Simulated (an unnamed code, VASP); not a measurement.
**Cu: VASP beside the unnamed code**

```
Cu
1.0
    -3.61500    3.61500    0.00000
    -3.61500    0.00000    3.61500
     0.00000    3.61500    3.61500
Cu
8
Direct
  0.94191 0.94191 0.05809
  0.50000 0.00000 0.00000
  0.00000 0.50000 0.00000
  0.00000 0.00000 0.50000
  0.50000 0.50000 0.00000
  0.50000 0.00000 0.50000
  0.00000 0.50000 0.50000
  0.50000 0.50000 0.50000
```

Alike in both runs: task single point; functional PBE; k mesh 12 × 12 × 12; occupations gaussian, width 0.15 eV; no spin polarisation.

|  | VASP | unnamed code |
| --- | --- | --- |
| version | VASP 6.6.1 | unnamed code |
| potentials or method | VASP PAW PBE potentials, release 64 (Cu) | scalar-relativistic, plane waves, PAW |
| plane-wave cutoff (eV) | 520 | 420 |
| valence electrons in the cell | 88 | 152 |

|  | VASP | unnamed code | unnamed code less VASP |
| --- | --- | --- | --- |
| gap on the k mesh at the Fermi level (eV) | none | none | - |
| pressure (GPa) | 6.0 | 5.6 | -0.44 |
| traceless stress, the component that is largest in VASP (GPa) | -0.53 | -0.53 | -0.004 |
| rms of the force components (eV/Å) | 0.871 | 0.867 | -0.0038 |

Atom by atom the forces differ by 0.004 eV/Å (rms over components). A gap of «none» marks a metal or a gap that the smearing closes. VASP's potentials hold 88 valence electrons a cell and the unnamed code's 152, so a difference there can come from the potentials and not from the codes.

Run times:

|  | VASP | unnamed code |
| --- | --- | --- |
| wall time | not given | 48 s |
| run on | 1 core | 2 threads |
| processor | Intel Xeon 6975P-C (Granite Rapids) | Intel Xeon Platinum 8375C (Ice Lake) |
| launch command | `mpirun -np 1 vasp_std > vasp.out` | `dft run input.yaml --threads 2 --pin off --max-ram 5120MiB --backend cpu --events-out ev --progress --plain --runs-dir out` |

Each run was timed once on a shared host, so it is rough. A time includes anything else that the run computed. The unnamed code was a development build.
